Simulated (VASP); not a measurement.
Runs of VASP 6.6.1 on PbS. The structure is that of space group P6_3mc (No. 186), or close to it. The cells are those of the table. 

| cell | gap on the mesh (eV) | pressure (GPa) | largest force (eV/Å) |
| --- | --- | --- | --- |
| a = 4.144, b = 4.144, c = 7.610 Å, angles 90.0, 90.0, 120.0°, 4 atoms | (b) | -0.1 | 0.01 |
| a = 4.061, b = 4.061, c = 7.458 Å, angles 90.0, 90.0, 120.0°, 4 atoms | 0.51 | (c) | 0.22 |
| a = 4.117, b = 4.117, c = 7.560 Å, angles 90.0, 90.0, 120.0°, 4 atoms | 0.61 | 0.9 | 0.06 |
| a = 4.089, b = 4.089, c = 7.509 Å, angles 90.0, 90.0, 120.0°, 4 atoms | 0.56 | 2.0 | 0.14 |
| a = 4.033, b = 4.033, c = 7.406 Å, angles 90.0, 90.0, 120.0°, 4 atoms | (a) | 4.7 | 0.30 |

Alike in all rows: task single point; level PBE; potentials or basis VASP PAW PBE potentials, release 64 (Pb_d, S); no spin polarisation; k mesh 8 × 8 × 4; cutoff (eV) 520; smearing fermi-dirac 0.05 eV.

Question: Estimate the missing entries.

Answer: (a) 0.45; (b) 0.65; (c) 3.3.

Caveats: spin-orbit coupling is left out, which moves the levels of the heavy elements; the cell stands under pressure (at least some runs).

A k mesh can miss the band edges, and the runs leave out spin-orbit coupling on Pb.

Cost: 5 timed runs behind this (PBE single point; inputs of 4 atoms) needed 64 to 89 s of wall time each (median 76 s), on one MPI rank of AMD EPYC 9R45 (Zen 5). Launch command: `mpirun -np 1 vasp_std > vasp.out`. The hosts were shared with other jobs, which can slow a run.
